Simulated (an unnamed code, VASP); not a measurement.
Two plane-wave programs on InPd

INCAR

```
SYSTEM = InPd
PREC = Accurate ; ENCUT = 520
EDIFF = 1E-7 ; ISMEAR = 0
SIGMA = 0.15 ; LREAL = .FALSE.
LASPH = .TRUE. ; NELM = 80
ALGO = Fast ; ISIF = 2
LWAVE = .FALSE. ; LCHARG = .TRUE.
GGA = PE ; LELF = .TRUE.
LVHAR = .TRUE. ; NBANDS = 18
```

File KPOINTS:

```
Automatic mesh
0
G
  14 14 14
  0 0 0
```

Contents of POSCAR:

```
InPd
1.0
    3.4209478219      0.0000000000      0.0000000000
    0.0000000000      3.4209478219      0.0000000000
    0.0000000000      0.0000000000      3.0738951443
In Pd
1 1
Direct
   -0.0053840416      0.0000000000      0.0000000000
    0.5058089164      0.5000000000      0.5000000000
```

Input for the unnamed code:

```yaml
crystal:
  lattice:
    - [3.4209478219, 0.0, 0.0]
    - [0.0, 3.4209478219, 0.0]
    - [0.0, 0.0, 3.0738951443]
  atoms:
    - { symbol: In, position: [-0.0053840416, 0.0, 0.0] }
    - { symbol: Pd, position: [0.5058089164, 0.5, 0.5] }
basis:
  ecutwfc: 420
kpoints:
  mp_grid: { grid: [14, 14, 14] }
hamiltonian:
  xc: pbe
scf:
  occupations: { method: gaussian, width: 0.15 }
output:
  forces: true
  stress: true
  eigenvalues: true
```

Change from the starting cell: mode 4 frozen in at -0.019 Å, strain +e along z and -e/2 along x and y -0.0700.

Alike in both runs: task single point; functional PBE; k mesh 14 × 14 × 14; occupations gaussian, width 0.15 eV; no spin polarisation.

|  | VASP | unnamed code |
| --- | --- | --- |
| version | VASP 6.6.1 | unnamed code |
| potentials or method | VASP PAW PBE potentials, release 64 (In_d, Pd) | scalar-relativistic, plane waves, PAW |
| plane-wave cutoff (eV) | 520 | 420 |
| valence electrons in the cell | 23 | 31 |

VASP gave:

| Quantity | Value |
| --- | --- |
| gap on the k mesh at the Fermi level (eV) | none |
| pressure (GPa) | 0.8 |
| traceless stress, the component that is largest in VASP (GPa) | 2.82 |
| rms of the force components (eV/Å) | 0.083 |

Question: Estimate the unnamed code's values.

Answer: gap on the k mesh at the Fermi level (eV): none; pressure (GPa): 0.8; traceless stress, the component that is largest in VASP (GPa): 2.82; rms of the force components (eV/Å): 0.082.

Atom by atom the forces differ by 0.001 eV/Å (rms over components). A gap of «none» marks a metal or a gap that the smearing closes. The functional is the same, so the differences come from potentials, cutoffs and numerics. VASP's potentials hold 23 valence electrons a cell and the unnamed code's 31, so a difference there can come from the potentials and not from the codes.

Run times:

- unnamed code: 13 s of wall time on 1 thread of an Intel Xeon 6975P-C (Granite Rapids), started by `dft run input.yaml --threads 1 --pin off --max-ram 2048MiB --backend cpu --events-out ev --progress --plain --runs-dir out`.

Each time is that of a single run on a host shared with other jobs, which can slow it. A time includes anything else that the run computed. The unnamed code was a development build. These times show the scale of the cost.
